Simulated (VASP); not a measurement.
# MoS2: single point with PBE

MoS2:

```
Mo S
1.0
     3.12233    0.00000    0.00000
    -1.56116    2.70402    0.00000
     0.00000    0.00000   12.08270
Mo S
2 4
Direct
  0.66667 0.33333 0.25000
  0.33333 0.66667 0.75000
  0.66667 0.33333 0.62137
  0.33333 0.66667 0.37863
  0.66667 0.33333 0.87863
  0.33333 0.66667 0.12137
```

```json
{
 "Program": "VASP 6.6.1",
 "Task": "single point",
 "Functional": "PBE",
 "Potentials or basis": "VASP PAW PBE potentials, release 64 (Mo_sv, S)",
 "Cutoff": "500 eV",
 "k mesh": "8 × 8 × 2",
 "Occupations": "fermi-dirac, width 0.01 eV",
 "Spin": "no spin polarisation"
}
```

The pressure is 8.1 GPa, the largest force is 0.399 eV/Å and the band gap on the k mesh is 0.92 eV (least direct gap 2.05 eV).

Forces in eV/Å, atoms in the order of the input:
```
Mo   0.000  0.000  0.000
Mo   0.000  0.000  0.000
S    0.000  0.000 -0.399
S    0.000  0.000  0.399
S    0.000  0.000  0.399
S    0.000  0.000 -0.399
```

Levels at points of the mesh, in eV from the valence-band top:
```csv
k point,band 22,band 23,band 24,band 25,band 26,band 27,band 28,band 29,band 30,band 31
"(0.00, 0.00, 0.00)",-2.18,-2.18,-1.33,-1.17,0.00,2.17,2.17,2.20,2.20,2.34
"(0.50, 0.00, 0.00)",-2.60,-1.76,-1.52,-1.50,-1.37,1.70,1.76,2.08,2.41,2.91
"(0.00, 0.00, 0.50)",-2.21,-2.21,-2.21,-0.29,-0.29,2.17,2.17,2.17,2.17,2.46
"(0.50, 0.00, 0.50)",-2.77,-1.64,-1.64,-1.42,-1.42,1.73,1.73,2.26,2.26,3.30
```

Wall time 45 s on 1 thread of Intel Xeon 8481C (shared host), peak memory 0.24 GiB.

Caveat: the cell stands under pressure; this functional lacks dispersion, which binds layers or chains, so the pressure and a relaxed spacing across them are unreliable. A k mesh can miss the band edges.
